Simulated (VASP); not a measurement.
# GaBiP4 (F-43m) in VASP: notebook

GaBiP4 is run at these levels: PBE; tasks: single point.

All numbers are computed with VASP 6.6.1; they aren't measurements. Logs are shortened: lines on timing, memory, paths and dates and some standing lists are left out, and cuts for length are marked.

## 1. The cell of the first run

It takes space group F-43m (No. 216, cubic). Conventional cell: a = 7.594 Å, b = 7.594 Å, c = 7.594 Å, α = 90.00°, β = 90.00°, γ = 90.00°. Within 4.1 Å of Ga (site symmetry -43m) lie 12 P at 3.15 Å and 4 Bi at 3.29 Å. Bi (site symmetry -43m) has 12 P at 3.15 Å and 4 Ga at 3.29 Å within 4.1 Å. Within 3.5 Å of P (site symmetry 3m) lie 6 P at 2.67 to 2.70 Å and 3 Bi at 3.15 Å and 3 Ga at 3.15 Å.

## 2. Single point, PBE

Contents of INCAR:

```
SYSTEM = GaBiP4
PREC = Accurate
ENCUT = 520
EDIFF = 1E-7
ISMEAR = 0
SIGMA = 0.1
LREAL = .FALSE.
LASPH = .TRUE.
NELM = 60
ALGO = Normal
ISIF = 2
LWAVE = .FALSE.
LCHARG = .FALSE.
GGA = PE
NBANDS = 33
```

Contents of KPOINTS:

```
Automatic mesh
0
G
  4 4 4
  0 0 0
```

Contents of POSCAR:

```
GaBiP4
1.0
    0.0000000000      3.7970472889      3.7970472889
    3.7970472889      0.0000000000      3.7970472889
    3.7970472889      3.7970472889      0.0000000000
Ga Bi P
1 1 4
Direct
    0.2500000000      0.2500000000      0.2500000000
    0.0000000000      0.0000000000      0.0000000000
    0.6257700000      0.1226900000      0.6257700000
    0.6257700000      0.6257700000      0.1226900000
    0.6257700000      0.6257700000      0.6257700000
    0.1226900000      0.6257700000      0.6257700000
```

Potentials or basis: VASP PAW PBE potentials, release 64 (Ga_d, Bi_d, P).

The run is started by

```sh
cat potpaw_PBE.64/Ga_d/POTCAR potpaw_PBE.64/Bi_d/POTCAR potpaw_PBE.64/P/POTCAR > POTCAR
mpirun -np 1 vasp_std > vasp.out
```

OUTCAR:

```text
SYSTEM = GaBiP4
   PREC = Accurate
   ENCUT = 520
   EDIFF = 1E-7
   ISMEAR = 0
   LREAL = .FALSE.
   LASPH = .TRUE.
   NELM = 60
   ISIF = 2
   GGA = PE

 ion  position               nearest neighbor table
   1  0.250  0.250  0.250-   2 3.29   2 3.29   2 3.29   2 3.29
   2  0.000  0.000  0.000-   3 3.15   6 3.15   4 3.15   5 3.15   5 3.15   5 3.15   6 3.15   3 3.15
                             4 3.15   6 3.15   3 3.15   4 3.15   1 3.29   1 3.29   1 3.29   1 3.29
   3  0.626  0.123  0.626-   4 2.67   5 2.67   6 2.67   4 2.70   5 2.70   6 2.70   2 3.15   2 3.15
                             2 3.15
   4  0.626  0.626  0.123-   3 2.67   5 2.67   6 2.67   5 2.70   3 2.70   6 2.70   2 3.15   2 3.15
                             2 3.15
   5  0.626  0.626  0.626-   3 2.67   4 2.67   6 2.67   4 2.70   3 2.70   6 2.70   2 3.15   2 3.15
                             2 3.15
   6  0.123  0.626  0.626-   3 2.67   4 2.67   5 2.67   5 2.70   4 2.70   3 2.70   2 3.15   2 3.15
                             2 3.15

  LATTYP: Found a face centered cubic cell.
 ALAT       =     7.5940945778

  Lattice vectors:

 A1 = (   0.0000000000,   3.7970472889,   3.7970472889)
 A2 = (   3.7970472889,   0.0000000000,   3.7970472889)
 A3 = (   3.7970472889,   3.7970472889,   0.0000000000)

Analysis of symmetry for initial positions (statically):
=====================================================================
 Subroutine PRICEL returns:
 Original cell was already a primitive cell.

 Routine SETGRP: Setting up the symmetry group for a
 face centered cubic supercell.

 Subroutine GETGRP returns: Found 24 space group operations
 (whereof 24 operations were pure point group operations)
 out of a pool of 48 trial point group operations.

The static configuration has the point symmetry T_d .

Analysis of symmetry for dynamics (positions and initial velocities):
=====================================================================
 Subroutine PRICEL returns:
 Original cell was already a primitive cell.

 Routine SETGRP: Setting up the symmetry group for a
 face centered cubic supercell.

 Subroutine GETGRP returns: Found 24 space group operations
 (whereof 24 operations were pure point group operations)
 out of a pool of 48 trial point group operations.

The dynamic configuration has the point symmetry T_d .

 Subroutine INISYM returns: Found 24 space group operations
 (whereof 24 operations are pure point group operations),
 and found     1 'primitive' translations

----------------------------------------------------------------------------------------

                                     Primitive cell

  volume of cell :     109.4884

  direct lattice vectors                    reciprocal lattice vectors
     0.000000000  3.797047289  3.797047289    -0.131681268  0.131681268  0.131681268
     3.797047289  0.000000000  3.797047289     0.131681268 -0.131681268  0.131681268
     3.797047289  3.797047289  0.000000000     0.131681268  0.131681268 -0.131681268

  length of vectors
     5.369835773  5.369835773  5.369835773     0.228078646  0.228078646  0.228078646

  position of ions in fractional coordinates (direct lattice)
     0.250000000  0.250000000  0.250000000
     0.000000000  0.000000000  0.000000000
     0.625770000  0.122690000  0.625770000
     0.625770000  0.625770000  0.122690000
     0.625770000  0.625770000  0.625770000
     0.122690000  0.625770000  0.625770000

  ion indices of the primitive-cell ions
   primitive index   ion index
                 1           1
                 2           2
                 3           3
                 4           4
                 5           5
                 6           6

----------------------------------------------------------------------------------------

 KPOINTS: Automatic mesh

Automatic generation of k-mesh.
 Grid dimensions read from file:
 generate k-points for:    4    4    4

 Generating k-lattice:

  Cartesian coordinates                     Fractional coordinates (reciprocal lattice)
    -0.032920317  0.032920317  0.032920317     0.250000000  0.000000000  0.000000000
     0.032920317 -0.032920317  0.032920317     0.000000000  0.250000000  0.000000000
     0.032920317  0.032920317 -0.032920317     0.000000000  0.000000000  0.250000000

  Length of vectors
     0.057019661  0.057019661  0.057019661

  Shift w.r.t. Gamma in fractional coordinates (k-lattice)
     0.000000000  0.000000000  0.000000000

 Subroutine IBZKPT returns following result:
 ===========================================

 Found      8 irreducible k-points:

 Following reciprocal coordinates:
            Coordinates               Weight
  0.000000  0.000000  0.000000      1.000000
  0.250000  0.000000  0.000000      8.000000
  0.500000  0.000000  0.000000      4.000000
  0.250000  0.250000  0.000000      6.000000
  0.500000  0.250000  0.000000     24.000000
 -0.250000  0.250000  0.000000     12.000000
  0.500000  0.500000  0.000000      3.000000
 -0.250000  0.500000  0.250000      6.000000
   k-points           NKPTS =      8   k-points in BZ     NKDIM =      8   number of bands    NBANDS=     33
   number of dos      NEDOS =    301   number of ions     NIONS =      6
   total plane-waves  NPLWV =  64000
   dimension x,y,z NGX =    40 NGY =   40 NGZ =   40
   dimension x,y,z NGXF=    80 NGYF=   80 NGZF=   80
   ions per type =               1   1   4
   NGX,Y,Z   is equivalent  to a cutoff of  12.38, 12.38, 12.38 a.u.
   NGXF,Y,Z  is equivalent  to a cutoff of  24.77, 24.77, 24.77 a.u.
 SYSTEM =  GaBiP4
   PREC   = accura    normal or accurate (medium, high low for compatibility)
   ISTART =      0    job   : 0-new  1-cont  2-samecut
   ICHARG =      2    charge: 1-file 2-atom 10-const
   ISPIN  =      1    spin polarized calculation?
   LNONCOLLINEAR =      F non collinear calculations
   LSORBIT =      F    spin-orbit coupling
   LASPH  =      T    aspherical Exc in radial PAW
   ENCUT  =  520.0 eV  38.22 Ry    6.18 a.u.   9.98  9.98  9.98*2*pi/ulx,y,z
   NELM   =     60;   NELMIN=  2; NELMDL= -5     # of ELM steps
   EDIFF  = 0.1E-06   stopping-criterion for ELM
   LREAL  =      F    real-space projection
   EDIFFG = 0.1E-05   stopping-criterion for IOM
   NSW    =      0    number of steps for IOM
   IBRION =     -1    ionic relax: 0-MD 1-quasi-New 2-CG
   NFREE  =      0    steps in history (QN), initial steepest desc. (CG)
   ISIF   =      2    stress and relaxation
   ISYM   =      2    0-nonsym 1-usesym 2-fastsym
   POTIM  = 0.5000    time-step for ionic-motion
   TEBEG  =    0.0;   TEEND  =   0.0 temperature during run
   PSTRESS=    0.0 pullay stress
   NELECT =      48.0000    total number of electrons
   NUPDOWN=      -1.0000    fix difference up-down
   EMIN   =  10.00;   EMAX   =-10.00  energy-range for DOS
   EFERMI =   0.00;   METHOD = LEGACY
   ISMEAR =     0;   SIGMA  =   0.10  broadening in eV -4-tet -1-fermi 0-gaus
   EFERMI_NEDOS =   21; number of points for ismear=-14 and -15
   IALGO  =     38    algorithm
   IMIX   =      4    mixing-type and parameters
     AMIX     =   0.40;   BMIX     =  1.00
     AMIX_MAG =   1.60;   BMIX_MAG =  1.00
  volume/ion in A,a.u.               =      18.25       123.14
  Fermi-wavevector in a.u.,A,eV,Ry     =   1.243653  2.350163 21.043762  1.546673
  Thomas-Fermi vector in A             =   2.377954
   LORBIT       =      0    0 simple, 1 ext, 2 COOP (PROOUT), +10 PAW based schemes
   GGA     = PE    functional components
   LHFCALC =     F    Hartree Fock is set to
   AEXX    =    0.0000 exact exchange contribution
   IVDW    =     0    specifies the selected vdW correction
   LEPSILON=     F    determine dielectric tensor
   LRPA    =     F    only Hartree local field effects (RPA)
 non-spin polarized calculation
 Gauss-broadening in eV      SIGMA  =   0.10
  energy-cutoff  :      520.00
  volume of cell :      109.49
 maximum number of plane-waves:      2996
   NGX = 19   NGY = 19   NGZ = 19

 number of electron      47.9999977 magnetization

 Free energy of the ion-electron system (eV)
  ---------------------------------------------------
  ext. energy  EPLUGINS =         0.00000000
  ---------------------------------------------------
  free energy    TOTEN  =       -25.50433893 eV

  energy without entropy =      -25.48857858  energy(sigma->0) =      -25.49645876

 E-fermi :   8.5844     XC(G=0): -11.0293

 val. band max:        8.5344908196   @ k =   0.5000   0.5000   0.0000
 cond. band min:       8.5883533847   @ k =   0.2500   0.0000   0.0000
 fundamental gap:      0.0538625651
 Fermi energy:         8.5844495084

 k-point     1 :       0.0000    0.0000    0.0000
  band No.  band energies     occupation
      1     -14.9055      2.00000
      2     -14.9055      2.00000
      3     -14.9055      2.00000
      4     -14.9006      2.00000
      5     -14.9006      2.00000
      6      -6.6748      2.00000
[... 25 lines left out ...]
     32      14.8715      0.00000
     33      15.9867      0.00000

 k-point     2 :       0.2500    0.0000    0.0000
  band No.  band energies     occupation
      1     -14.9055      2.00000
      2     -14.9048      2.00000
      3     -14.9048      2.00000
      4     -14.9006      2.00000
      5     -14.9006      2.00000
      6      -6.3162      2.00000
[... 25 lines left out ...]
     32      13.5341      0.00000
     33      15.2154      0.00000
[... 178 lines left out ...]
     32      11.4449      0.00000
     33      12.7382      0.00000

 k-point     8 :      -0.2500    0.5000    0.2500
  band No.  band energies     occupation
      1     -14.9057      2.00000
      2     -14.9040      2.00000
      3     -14.9026      2.00000
      4     -14.9019      2.00000
      5     -14.9002      2.00000
      6      -6.3051      2.00000
[... 25 lines left out ...]
     32      12.2984      0.00000
     33      12.3138      0.00000

------------------------ aborting loop because EDIFF is reached ----------------------------------------

  FORCE on cell =-STRESS in cart. coord.  units (eV):
  Direction    XX          YY          ZZ          XY          YZ          ZX
  --------------------------------------------------------------------------------------
  -------------------------------------------------------------------------------------
  Total        0.1598019      0.1598019      0.1598019      0.0000000     -0.0000000      0.0000000
  in kB        2.3384311      2.3384311      2.3384311      0.0000000     -0.0000000      0.0000000
  external PRESSURE =       2.3384311 kB  Pullay stress =       0.0000000 kB

 VOLUME and BASIS-vectors are now :
 -----------------------------------------------------------------------------
  energy-cutoff  :      520.00
  volume of cell :      109.49
      direct lattice vectors                 reciprocal lattice vectors
     0.000000000  3.797047289  3.797047289    -0.131681268  0.131681268  0.131681268
     3.797047289  0.000000000  3.797047289     0.131681268 -0.131681268  0.131681268
     3.797047289  3.797047289  0.000000000     0.131681268  0.131681268 -0.131681268

 POSITION                                       TOTAL-FORCE (eV/Angst)
 -----------------------------------------------------------------------------------
      1.89852      1.89852      1.89852        -0.000000     -0.000000     -0.000000
      0.00000      0.00000      0.00000        -0.000000     -0.000000     -0.000000
      2.84194      4.75216      2.84194         0.017708     -0.017708      0.017708
      2.84194      2.84194      4.75216         0.017708      0.017708     -0.017708
      4.75216      4.75216      4.75216        -0.017708     -0.017708     -0.017708
      4.75216      2.84194      2.84194        -0.017708      0.017708      0.017708
 -----------------------------------------------------------------------------------
    total drift:                               -0.000000     -0.000000     -0.000000

  FREE ENERGIE OF THE ION-ELECTRON SYSTEM (eV)
  ---------------------------------------------------
  free  energy   TOTEN  =       -25.5043389346 eV

  energy  without entropy=      -25.4885785845  energy(sigma->0) =      -25.49645876
```

Run time: 35 s. Hardware: 1 thread of Intel Xeon 8259CL, shared host; peak memory 0.25 GiB.

What came out:

```
Free energy            : -25.5043 eV
Pressure               : 0.2 GPa
Largest force          : 0.031 eV/Å
Band gap on the k mesh : zero (bands 24 and 25 overlap by 2.14 eV)
```

Forces in eV/Å, atoms in the order of the input:
```
Ga   0.000  0.000  0.000
Bi   0.000  0.000  0.000
P    0.018 -0.018  0.018
P    0.018  0.018 -0.018
P   -0.018 -0.018 -0.018
P   -0.018  0.018  0.018
```

Caveat: spin-orbit coupling is left out, which moves the levels of the heavy elements.

## 3. Single point, PBE

This run uses another cell than the first one, of 21.66 Å³/atom.

Contents of INCAR:

```
PREC = Accurate ; ENCUT = 520
EDIFF = 1E-6 ; ISMEAR = 0
SIGMA = 0.1 ; LREAL = F
LASPH = T ; NELM = 80
ALGO = Normal ; ISIF = 2
LWAVE = F ; LCHARG = T
GGA = PE ; LELF = T
LVHAR = T ; NBANDS = 33
```

Contents of KPOINTS:

```
regular mesh
0
Gamma
  8 8 8
```

Contents of POSCAR:

```
GaBiP4
1.0
    0.0000000000      4.0205858803      4.0205858803
    4.0205858803      0.0000000000      4.0205858803
    4.0205858803      4.0205858803      0.0000000000
Ga Bi P
1 1 4
Direct
    0.2500000000      0.2500000000      0.2500000000
    0.0000000000      0.0000000000      0.0000000000
    0.6008216318      0.1975351045      0.6008216318
    0.6008216318      0.6008216318      0.1975351045
    0.6008216318      0.6008216318      0.6008216318
    0.1975351045      0.6008216318      0.6008216318
```

Potentials or basis: VASP PAW PBE potentials, release 64 (Ga_d, Bi_d, P).

The run is started by

```sh
cat potpaw_PBE.64/Ga_d/POTCAR potpaw_PBE.64/Bi_d/POTCAR potpaw_PBE.64/P/POTCAR > POTCAR
mpirun -np 1 vasp_std > vasp.out
```

It took 2.1 min on 1 thread of Intel Xeon 8259CL, shared host; peak memory 0.32 GiB.

The run converged. Its results:

| Property | Result |
| --- | --- |
| Free energy | -25.7071 eV |
| Pressure | -0.2 GPa |
| Largest force | 0.089 eV/Å |
| Band gap on the k mesh | zero (bands 24 and 25 overlap by 1.64 eV) |

Forces in eV/Å, atoms in the order of the input:
```
Ga   0.000  0.000  0.000
Bi   0.000  0.000  0.000
P    0.052 -0.052  0.052
P    0.052  0.052 -0.052
P   -0.052 -0.052 -0.052
P   -0.052  0.052  0.052
```

Levels at points of the mesh, in eV from the Fermi level:
```tsv
k point	band 20	band 21	band 22	band 23	band 24	band 25	band 26	band 27	band 28	band 29
(0.00, 0.00, 0.00)	-4.25	-3.24	-3.24	-1.45	-1.45	-1.45	2.69	2.69	2.69	3.11
(0.50, 0.00, 0.00)	-3.07	-2.99	-2.99	-0.24	-0.24	0.76	1.22	1.22	1.88	3.22
(0.50, 0.50, 0.00)	-3.00	-2.49	-2.39	-1.70	-1.70	0.47	0.53	2.10	2.10	2.51
```

Caveat: spin-orbit coupling is left out, which moves the levels of the heavy elements.

The gap in the log of VASP goes by the Fermi energy; the results here count the filled bands.